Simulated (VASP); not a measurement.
A run of VASP 6.6.1 is set up as follows.

The input INCAR:

```
SYSTEM = Sn2HBr3
  ALGO = Normal
  EDIFF = 1E-6
  ENCUT = 500
  GGA = PE
  GGA_COMPAT = .FALSE.
  ISIF = 2
  ISMEAR = 0
  LASPH = .TRUE.
  LCHARG = .FALSE.
  LREAL = .FALSE.
  LWAVE = .FALSE.
  NBANDS = 34
  NELM = 120
  PREC = Accurate
  SIGMA = 0.15
```

File KPOINTS:

```
k-points
0
G
  2 2 3
  0 0 0
```

Contents of POSCAR:

```
Sn2HBr3
1.0
    7.3975933629      0.0000000034      0.0000000000
   -3.6987966844      6.4065037775      0.0000000000
    0.0000000000      0.0000000000      4.3486224492
Sn H Br
2 1 3
Direct
    0.6666666667      0.3333333333      0.4909843991
    0.3333333333      0.6666666667      0.5090156009
    0.0000000000      0.0000000000      0.5000000000
    0.5000000000      0.0000000000      0.0000000000
    0.0000000000      0.5000000000      0.0000000000
    0.5000000000      0.5000000000      0.0000000000
```

Potentials or basis: VASP PAW PBE potentials, release 64 (Sn_d, H, Br).

Run with:

```bash
$ cat potpaw_PBE.64/Sn_d/POTCAR potpaw_PBE.64/H/POTCAR potpaw_PBE.64/Br/POTCAR > POTCAR
$ mpirun -np 1 vasp_std > vasp.out
```

(1) Estimate the pressure.

(2) What does it give for the band gap on the k mesh?

(3) What does it give for the largest force?

Results:

(1) 0.3 GPa.

(2) zero (bands 25 and 26 overlap by 0.19 eV).

(3) 0.039 eV/Å.

Caveat: the k points lie up to 0.49 Å⁻¹ apart; semilocal functionals underestimate gaps, and a narrow one can read as zero; spin-orbit coupling is left out, which moves the levels of the heavy elements.

Run time: the PBE single point behind this (6 atoms in its input) took 49 s on one MPI rank of Intel Xeon 8481C. The host was shared with other jobs.
